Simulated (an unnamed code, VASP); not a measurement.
## MnO in VASP and in the unnamed code

INCAR

```
SYSTEM = MnO
PREC = Accurate ; ENCUT = 520
EDIFF = 1E-6 ; ISMEAR = 0
SIGMA = 0.1 ; LREAL = .FALSE.
LASPH = .TRUE. ; NELM = 150
ALGO = Normal ; ISIF = 2
LWAVE = .FALSE. ; LCHARG = .FALSE.
ISPIN = 2 ; MAGMOM = 4.44 0.25
LORBIT = 11 ; LMAXMIX = 4
GGA = PE ; NBANDS = 20
```

KPOINTS

```
Automatic mesh
0
G
  16 16 16
  0 0 0
```

File POSCAR:

```
MnO
1.0
    0.0000000000      2.2433256138      2.2433256138
    2.2433256138      0.0000000000      2.2433256138
    2.2433256138      2.2433256138      0.0000000000
Mn O
1 1
Direct
    0.0000000000      0.0000000000      0.0000000000
    0.5000000000      0.5000000000      0.5000000000
```

Input for the unnamed code:

```yaml
crystal:
  lattice:
    - [0.0, 2.2433256138, 2.2433256138]
    - [2.2433256138, 0.0, 2.2433256138]
    - [2.2433256138, 2.2433256138, 0.0]
  atoms:
    - { symbol: Mn, position: [0.0, 0.0, 0.0], spin: 4.44 }
    - { symbol: O, position: [0.5, 0.5, 0.5], spin: 0.25 }
basis:
  ecutwfc: 420
kpoints:
  mp_grid: { grid: [16, 16, 16] }
hamiltonian:
  xc: pbe
scf:
  occupations: { method: gaussian, width: 0.1 }
output:
  forces: true
  stress: true
  eigenvalues: true
  populations: true
  write_density: true
  write_potential: true
  elf: true
  volumetric_format: npy
magnetization:
  spin_polarized: true
```

Alike in both runs: task single point; functional PBE; k mesh 16 × 16 × 16; occupations gaussian, width 0.1 eV; collinear spin.

|  | VASP | unnamed code |
| --- | --- | --- |
| version | VASP 6.6.1 | unnamed code |
| potentials or method | VASP PAW PBE potentials, release 64 (Mn_pv, O) | scalar-relativistic, plane waves, PAW |
| plane-wave cutoff (eV) | 520 | 420 |
| valence electrons in the cell | 19 | 21 |

```tsv
	VASP	unnamed code	unnamed code less VASP
gap on the k mesh at the Fermi level (eV)	none	none	-
pressure (GPa)	-3.0	-3.1	-0.14
net moment per atom (μB)	2.41	2.41	0.000
size of the moment on the site where the two differ most (μB)	4.38	4.10	-0.272
```

Site moments also hang on the region over which each program counts them. A gap of «none» marks a metal or a gap that the smearing closes. VASP's potentials hold 19 valence electrons a cell and the unnamed code's 21, so a difference there can come from the potentials and not from the codes.

Cost of the runs:

|  | VASP | unnamed code |
| --- | --- | --- |
| wall time | not given | 9 s |
| run on | 1 core | 1 thread |
| processor | Intel Xeon 8259CL | Arm Neoverse V2 |
| launch command | `mpirun -np 1 vasp_std > vasp.out` | `dft run input.yaml --threads 1 --pin off --max-ram 2560MiB --backend cpu --events-out ev --progress --plain --runs-dir out` |

Each run was timed once on a host shared with other jobs, which can slow it. A time includes anything else that the run computed. The unnamed code was a development build. These times show the scale of the cost.
